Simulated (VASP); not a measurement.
## Mg2Ge: elastic constants with r2SCAN

Crystal: Mg2Ge.

```
CELL_PARAMETERS angstrom
0.00000 3.16478 3.16478
3.16478 0.00000 3.16478
3.16478 3.16478 0.00000
ATOMIC_POSITIONS crystal
Mg 0.25000 0.25000 0.25000
Mg 0.75000 0.75000 0.75000
Ge 0.00000 0.00000 0.00000
```

```json
{
 "Program": "VASP 6.6.1",
 "Task": "elastic constants",
 "Functional": "r2SCAN",
 "Potentials or basis": "VASP PAW PBE potentials, release 64 (Mg, Ge_d)",
 "Cutoff": "660 eV",
 "k mesh": "6 × 6 × 6",
 "Occupations": "gaussian, width 0.01 eV",
 "Spin": "no spin polarisation",
 "Dipole correction": "no",
 "Ions in elastic constants": "relaxed",
 "Further INCAR settings": "ALGO = Normal; EDIFF = 1e-08; IBRION = 6; POTIM = 0.015; NSW = 1; ISIF = 3"
}
```

The elastic constants C11, C12, C44 are 129, 25, 51 GPa, the voigt bulk modulus is 60 GPa and the highest phonon frequency at Γ is 267 cm⁻¹.

Phonon frequencies in cm⁻¹ (negative: imaginary):
| q point | frequencies |
| --- | --- |
| (0.000, 0.000, 0.000) | -1 -1 -1 225 225 225 267 267 267 |

Elastic tensor in Voigt notation (GPa, in the Cartesian axes of the cell as first typed):
```
129  25  25   0   0   0
 25 129  25   0   0   0
 25  25 129   0   0   0
  0   0   0  51   0   0
  0   0   0   0  51   0
  0   0   0   0   0  51
```

Clamped-ion elastic tensor (GPa):
```
129  25  25   0   0   0
 25 129  25   0   0   0
 25  25 129   0   0   0
  0   0   0  52   0   0
  0   0   0   0  52   0
  0   0   0   0   0  52
```

It took 40 min on 1 thread of Intel(R) Xeon(R) 6975P-C (Granite Rapids), on a shared host, peak memory 0.36 GiB.

On the elastic constants: the cell is under a pressure of 0.71 GPa, the mean of the first three numbers on OUTCAR's first "in kB" line. With IBRION = 6, VASP's tables follow a convention in which the nine constants of the upper-left block (C11, C12, …, C33) lack the cell's pressure, while stability, moduli and sound speeds follow from the slopes of stress against strain, which include it. So 0.71 GPa was added to those nine, and the others, such as C44, are unchanged.

Caveat: the PAW data sets were made with another functional, which shifts forces and pressure a little.
